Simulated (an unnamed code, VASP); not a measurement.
## GaN in VASP and in the unnamed code

File POSCAR:

```
GaN
1.0
    0.0000000000      2.2262186794      2.2262186794
    2.2262186794      0.0000000000      2.2262186794
    2.2262186794      2.2262186794      0.0000000000
Ga N
1 1
Direct
    0.0000000000      0.0000000000      0.0000000000
    0.7500000000      0.7500000000      0.7500000000
```

INCAR.step1

```
SYSTEM = GaN
PREC     = Accurate       ! precision mode
ENCUT    = 1460           ! plane-wave cutoff, eV
ISMEAR   = 0              ! smearing method
SIGMA    = 0.02           ! smearing width, eV
LREAL    = .False.        ! projectors in reciprocal space
LASPH    = .True.         ! aspherical terms in the spheres
NELM     = 120            ! most SCF steps
NBANDS   = 16             ! bands
GGA      = PE             ! functional
ALGO     = Normal         ! electronic algorithm
EDIFF    = 1E-5           ! SCF threshold, eV
LWAVE    = .True.         ! write WAVECAR
LCHARG   = .False.        ! write CHGCAR
GGA_COMPAT= .False.
```

The input INCAR.step2:

```
SYSTEM = GaN
PREC     = Accurate       ! precision mode
ENCUT    = 1460           ! plane-wave cutoff, eV
EDIFF    = 1E-6           ! SCF threshold, eV
ISMEAR   = 0              ! smearing method
SIGMA    = 0.02           ! smearing width, eV
LREAL    = .False.        ! projectors in reciprocal space
LASPH    = .True.         ! aspherical terms in the spheres
NELM     = 120            ! most SCF steps
ALGO     = Normal         ! electronic algorithm
ISIF     = 2              ! what is computed and relaxed
LWAVE    = .False.        ! write WAVECAR
LCHARG   = .False.        ! write CHGCAR
METAGGA  = R2SCAN         ! meta-GGA
LMIXTAU  = .True.       
NBANDS   = 16             ! bands
ISTART   = 1            
GGA_COMPAT= .False.
```

File KPOINTS:

```
regular mesh
0
Gamma
  10 10 10
  0 0 0
```

Input for the unnamed code:

```yaml
crystal:
  lattice:
    - [0.0, 2.226218681, 2.226218681]
    - [2.226218681, 0.0, 2.226218681]
    - [2.226218681, 2.226218681, 0.0]
  atoms:
    - { symbol: Ga, position: [0.0, 0.0, 0.0] }
    - { symbol: "N", position: [0.75, 0.75, 0.75] }
basis:
  ecutwfc: 500
kpoints:
  mp_grid: { grid: [10, 10, 10] }
hamiltonian:
  xc: r2scan
scf:
  occupations: { method: gaussian, width: 0.02 }
output:
  forces: true
  stress: true
  eigenvalues: true
  write_density: true
  write_potential: true
  elf: true
  volumetric_format: npy
```

Alike in both runs: task single point; functional r2SCAN; k mesh 10 × 10 × 10; occupations gaussian, width 0.02 eV; no spin polarisation.

```csv
,VASP,unnamed code
version,VASP 6.6.1,unnamed code
potentials or method,"VASP PAW PBE potentials, release 64 (Ga_d, N_h)","scalar-relativistic, plane waves, PAW"
plane-wave cutoff (eV),1460,500
valence electrons in the cell,18,18
```

VASP gave:

- gap on the k mesh at the Fermi level (eV): 2.36
- least direct gap on the mesh (eV): 2.36
- pressure (GPa): 7.4

Question: What did the unnamed code give for the same quantities?

Answer: gap on the k mesh at the Fermi level (eV): 2.37; least direct gap on the mesh (eV): 2.37; pressure (GPa): 6.4.

VASP's potentials were made for PBE, not for r2SCAN. With one functional, cell and mesh, what is left measures potentials, basis and numerics.

Time and hardware:

|  | VASP | unnamed code |
| --- | --- | --- |
| wall time | not given | 3.5 s |
| run on | 1 core | 1 thread |
| processor | Intel Xeon Platinum 8259CL (Skylake/Cascade Lake) | Arm Neoverse V2 |
| launch command | `mpirun -np 1 vasp_std > vasp.out` | `dft run input.yaml --threads 1 --pin off --max-ram 2560MiB --backend cpu --events-out ev --progress --plain --runs-dir out` |

Each run was timed once on a shared host, so it is rough. A run may also have computed things that aren't shown. The unnamed code was a development build.
